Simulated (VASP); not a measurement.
The system is Al3Si2N3.

```
Al Si N
1.0
     4.98420    0.00000    0.00000
     0.00000    4.98420    0.00000
     0.00000    0.00000    4.98420
Al Si N
3 2 3
Cartesian
  0.0000 2.4921 2.4921
  2.4921 0.0000 2.4921
  2.4921 2.4921 0.0000
  0.0000 0.0000 0.0000
  2.4921 2.4921 2.4921
  2.4921 0.0000 0.0000
  0.0000 2.4921 0.0000
  0.0000 0.0000 2.4921
```

The cell was generated, and may not be a known phase.

- Program: VASP 6.6.1
- Task: relaxation of cell and atoms
- Functional: PBE
- Potentials or basis: VASP PAW PBE potentials, release 64 (Al, Si, N)
- Cutoff: 600 eV
- k mesh: 3 × 3 × 3
- Occupations: gaussian, width 0.2 eV
- Spin: no spin polarisation

At the start: pressure -23.9 GPa; volume 15.48 Å³/atom.

Q: How do energy, volume and symmetry change on relaxing?

A: Over 3 steps the energy falls by 411.5 meV/atom and the volume is 11.25 Å³/atom (-27.3 %); space group Pm-3m (No. 221, to 0.1 Å) before and after.

Step by step:
```tsv
step	energy change (eV)	largest force (eV/Å)	pressure (GPa)	volume (Å³)
1	0.0000	0.0000	-23.89	123.82
2	-3.2391	0.0000	5.49	86.90
3	-3.2920	0.0000	0.23	89.96
```

Final structure:
```
Al Si N
1.0
     4.48081    0.00000    0.00000
     0.00000    4.48081    0.00000
     0.00000    0.00000    4.48081
Al Si N
3 2 3
Cartesian
  0.0000 2.2404 2.2404
  2.2404 0.0000 2.2404
  2.2404 2.2404 0.0000
  0.0000 0.0000 0.0000
  2.2404 2.2404 2.2404
  2.2404 0.0000 0.0000
  0.0000 2.2404 0.0000
  0.0000 0.0000 2.2404
```

Caveat: the k points lie up to 0.47 Å⁻¹ apart in the final cell; the volume moved by over 15 % at a fixed basis, so the end points are rough.

Cost: the PBE cell relaxation behind this (8 atoms in its input) needed 31 s of wall time on one MPI rank of Intel Xeon 8481C. The command was `mpirun -np 1 vasp_std > vasp.out`. The host was shared with other jobs.
